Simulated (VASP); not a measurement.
Write the native input for VASP 6.6.1 that does the following.

- Task: single point
- Functional: PBEsol
- Potentials or basis: VASP PAW PBE potentials, release 64 (Sc_sv)
- Cutoff: 520 eV
- k mesh: 18 × 18 × 18
- Occupations: gaussian, width 0.15 eV
- Spin: no spin polarisation
- Dipole correction: no
- Further INCAR settings: ALGO = Normal; EDIFF = 1e-06; NBANDS = 12

The structure of Sc lies in POSCAR:

```
Sc
1.0
    0.0000000000      2.2705000000      2.2023850000
    2.2705000000      0.0000000000      2.2023850000
    2.2705000000      2.2705000000      0.0000000000
Sc
1
Direct
    0.0000000000      0.0000000000      0.0000000000
```

This cell differs from its parent crystal: strain +0.000 along x and y, -0.030 along z.

These files were run (other wordings do the same):

INCAR

```
PREC = Accurate ; ENCUT = 520
EDIFF = 1E-6 ; ISMEAR = 0
SIGMA = 0.15 ; LREAL = False
LASPH = True ; NELM = 80
ALGO = Normal ; ISIF = 2
LWAVE = False ; LCHARG = True
GGA = PS ; LELF = True
LVHAR = True ; NBANDS = 12
```

KPOINTS

```
regular mesh
0
Gamma
  18 18 18
```

Potentials or basis: VASP PAW PBE potentials, release 64 (Sc_sv).

The run is started by

```bash
$ cat potpaw_PBE.64/Sc_sv/POTCAR > POTCAR
$ mpirun -np 1 vasp_std > vasp.out
```

Results of the run:

```
Pressure               : 2.2 GPa
Band gap on the k mesh : zero (an odd number of electrons rules out a gap without spin polarisation)
```

Caveat: the cell differs from its parent crystal (strain +0.000 along x and y, -0.030 along z); the PAW data sets were made with another functional, which shifts forces and pressure a little.

Wall time 30 s on 1 thread of Intel(R) Xeon(R) 6975P-C (Granite Rapids), with other jobs on the host, peak memory 0.24 GiB.
